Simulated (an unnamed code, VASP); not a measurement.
**One calculation of BeCu2SnS4, two programs**

INCAR

```
SYSTEM = BeCu2SnS4
ALGO = Normal ; EDIFF = 1E-6
ENCUT = 520 ; GGA = PE
ISIF = 2 ; ISMEAR = 0
LASPH = .True. ; LCHARG = .False.
LREAL = .False. ; LWAVE = .False.
NBANDS = 41 ; NELM = 100
PREC = Accurate ; SIGMA = 0.01
```

File KPOINTS:

```
k-points
0
Gamma
  6 6 6
  0 0 0
```

POSCAR

```
BeCu2SnS4
1.0
   -2.7248668165      2.7248668165      5.3648529589
    2.7248668165     -2.7248668165      5.3648529589
    2.7248668165      2.7248668165     -5.3648529589
Cu Be Sn S
2 1 1 4
Direct
    0.0000000000      0.0000000000      0.0000000000
    0.7500000000      0.2500000000      0.5000000000
    0.2500000000      0.7500000000      0.5000000000
    0.5000000000      0.5000000000      0.0000000000
    0.1148369022      0.6403415557      1.0307157947
    0.3596584443      0.3903742390      0.4744953464
    0.6096257610      0.0841211075     -0.0307157947
    0.9158788925      0.8851630978      0.5255046536
```

Input for the unnamed code:

```yaml
crystal:
  lattice:
    - [-2.7248668165, 2.7248668165, 5.3648529589]
    - [2.7248668165, -2.7248668165, 5.3648529589]
    - [2.7248668165, 2.7248668165, -5.3648529589]
  atoms:
    - { symbol: Cu, position: [0.0, 0.0, 0.0] }
    - { symbol: Cu, position: [0.75, 0.25, 0.5] }
    - { symbol: Be, position: [0.25, 0.75, 0.5] }
    - { symbol: Sn, position: [0.5, 0.5, 0.0] }
    - { symbol: S, position: [0.1148369022, 0.6403415557, 1.0307157947] }
    - { symbol: S, position: [0.3596584443, 0.390374239, 0.4744953464] }
    - { symbol: S, position: [0.609625761, 0.0841211075, -0.0307157947] }
    - { symbol: S, position: [0.9158788925, 0.8851630978, 0.5255046536] }
kpoints:
  mp_grid: { grid: [6, 6, 6] }
hamiltonian:
  xc: pbe
scf:
  occupations: { method: fixed }
  n_extra_bands: 6
output:
  forces: true
  stress: true
  eigenvalues: true
```

Alike in both runs: task single point; functional PBE; k mesh 6 × 6 × 6; no spin polarisation.

```csv
,VASP,unnamed code
version,VASP 6.6.1,unnamed code
potentials or method,"VASP PAW PBE potentials, release 64 (Cu, Be, Sn_d, S)","plane waves, PAW"
plane-wave cutoff (eV),520,420
occupations,"gaussian, width 0.01 eV",fixed
valence electrons in the cell,62,78
```

|  | VASP | unnamed code | unnamed code less VASP |
| --- | --- | --- | --- |
| gap on the k mesh at the Fermi level (eV) | 0.29 | 0.27 | -0.023 |
| pressure (GPa) | -3.8 | -3.9 | -0.04 |
| rms of the force components (eV/Å) | 0.057 | 0.047 | -0.0104 |

Atom by atom the forces differ by 0.012 eV/Å (rms over components). VASP's potentials hold 62 valence electrons a cell and the unnamed code's 78, so a difference there can come from the potentials and not from the codes.

Cost of the runs:

- unnamed code: 15 s of wall time on 2 threads of an Arm Neoverse V1, started by `dft run input.yaml --threads 2 --pin off --max-ram 3686MiB --backend cpu --events-out ev --progress --plain --runs-dir out`.

Each run was timed once on a host shared with other jobs, which can slow it. A run may also have computed things that aren't shown. The unnamed code was a development build.
